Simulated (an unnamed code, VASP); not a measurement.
## Two plane-wave programs on Mg7O

```
CELL_PARAMETERS angstrom
-3.36240 3.36240 3.36240
3.36240 -3.36240 3.36240
3.36240 3.36240 -3.36240
ATOMIC_POSITIONS crystal
Mg 0.00000 0.50000 0.50000
Mg 0.50000 0.00000 0.50000
Mg 0.50000 0.50000 0.00000
Mg 0.43803 0.43803 0.43803
Mg 0.00000 0.00000 0.56197
Mg 0.00000 0.56197 0.00000
Mg 0.56197 0.00000 0.00000
O 0.00000 0.00000 0.00000
```

Alike in both runs: task relaxation of cell and atoms; functional PBE; k mesh 4 × 4 × 4; occupations gaussian, width 0.1 eV; no spin polarisation.

```csv
,VASP,unnamed code
version,VASP 6.6.1,unnamed code
potentials or method,"VASP PAW PBE potentials, release 64 (Mg, O), cutoff 600 eV","scalar-relativistic, plane waves, PAW"
valence electrons in the cell,20,76
```

The unnamed code gave:

```
gap on the k mesh at the Fermi level, each at its own relaxed structure (eV) : none
relaxed volume (Å³/atom)                                                     : 23.05
relaxed cell length with the largest relative difference (Å)                 : 6.211
```

Estimate VASP's values.

gap on the k mesh at the Fermi level, each at its own relaxed structure (eV): none; relaxed volume (Å³/atom): 23.30; relaxed cell length with the largest relative difference (Å): 6.233.

A gap of «none» marks a metal or a gap that the smearing closes. VASP's potentials hold 20 valence electrons a cell and the unnamed code's 76, so a difference there can come from the potentials and not from the codes.

Noted on VASP's run: the volume moved by over 15 %.

How long it took:

|  | VASP | unnamed code |
| --- | --- | --- |
| wall time | not given | 69 s |
| run on | 1 core | 1 thread |
| processor | Intel Xeon Platinum 8488C (Sapphire Rapids) | Intel Xeon at 2.5 GHz (Skylake/Cascade Lake) |
| launch command | `mpirun -np 1 vasp_std > vasp.out` | `dft run input.yaml --threads 1 --pin off --max-ram 2560MiB --backend cpu --events-out ev --progress --plain --runs-dir out` |

Each time is that of a single run on a host shared with other jobs, which can slow it. The unnamed code's time covers its whole relaxation, of 8 steps. The unnamed code was a development build.
